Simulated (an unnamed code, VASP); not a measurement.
**Ga3H in VASP and in the unnamed code**

File INCAR:

```
PREC = Accurate
ENCUT = 600
EDIFF = 1E-7
ISMEAR = 0
SIGMA = 0.1
LREAL = F
LASPH = T
NELM = 80
ALGO = Normal
ISIF = 3
LWAVE = F
LCHARG = F
GGA = PE
IBRION = 2
NSW = 90
EDIFFG = -0.04
```

The input KPOINTS:

```
Automatic mesh
0
Gamma
  4 4 4
```

File POSCAR:

```
Ga3H
1.0
    0.0000000000      3.4549447200      3.4549447200
    3.4549447200      0.0000000000      3.4549447200
    3.4549447200      3.4549447200      0.0000000000
Ga H
3 1
Direct
    0.2500000000      0.2500000000      0.2500000000
    0.5000000000      0.5000000000      0.5000000000
    0.7500000000      0.7500000000      0.7500000000
    0.0000000000      0.0000000000      0.0000000000
```

Input for the unnamed code:

```yaml
crystal:
  lattice:
    - [0.0, 3.45494472, 3.45494472]
    - [3.45494472, 0.0, 3.45494472]
    - [3.45494472, 3.45494472, 0.0]
  atoms:
    - { symbol: Ga, position: [0.25, 0.25, 0.25] }
    - { symbol: Ga, position: [0.5, 0.5, 0.5] }
    - { symbol: Ga, position: [0.75, 0.75, 0.75] }
    - { symbol: H, position: [0.0, 0.0, 0.0] }
basis:
  ecutwfc: 420
kpoints:
  mp_grid: { grid: [4, 4, 4] }
hamiltonian:
  xc: pbe
scf:
  occupations: { method: gaussian, width: 0.1 }
  lower_state_search: "off"
output:
  forces: true
  stress: true
  eigenvalues: true
relax:
  adjacent_minimum: "off"
  f_tol: 0.04
  max_steps: 70
  cell: { stress_tol: 0.4 }
```

Change from the starting cell: species swapped into the YMg3 type (Fm-3m, No. 225).

Alike in both runs: task relaxation of cell and atoms; functional PBE; k mesh 4 × 4 × 4; occupations gaussian, width 0.1 eV; no spin polarisation.

```csv
,VASP,unnamed code
version,VASP 6.6.1,unnamed code
potentials or method,"VASP PAW PBE potentials, release 64 (Ga_d, H), cutoff 600 eV","scalar-relativistic, plane waves, PAW"
valence electrons in the cell,40,40
```

```csv
,VASP,unnamed code,unnamed code less VASP
"gap on the k mesh at the Fermi level, each at its own relaxed structure (eV)",none,none,-
relaxed volume (Å³/atom),15.27,15.16,-0.111
relaxed length of the cell vector where the two differ most in proportion (Å),4.420,4.410,-0.0108
```

A gap of «none» marks a metal or a gap that the smearing closes.

The k mesh is coarse, so the values compare programs but aren't converged. Noted on VASP's run: the volume moved by over 15 %.

How long it took:

|  | VASP | unnamed code |
| --- | --- | --- |
| wall time | not given | 4.4 s |
| run on | 1 core | 1 thread |
| processor | Intel Xeon 8259CL | Arm Neoverse V2 |
| launch command | `mpirun -np 1 vasp_std > vasp.out` | `dft run input.yaml --threads 1 --pin off --max-ram 2048MiB --backend cpu --events-out ev --progress --plain --runs-dir out` |

Each run was timed once on a shared host, so it is rough. The unnamed code's time covers its whole relaxation, of 4 steps. The unnamed code was a development build. These times show the scale of the cost.
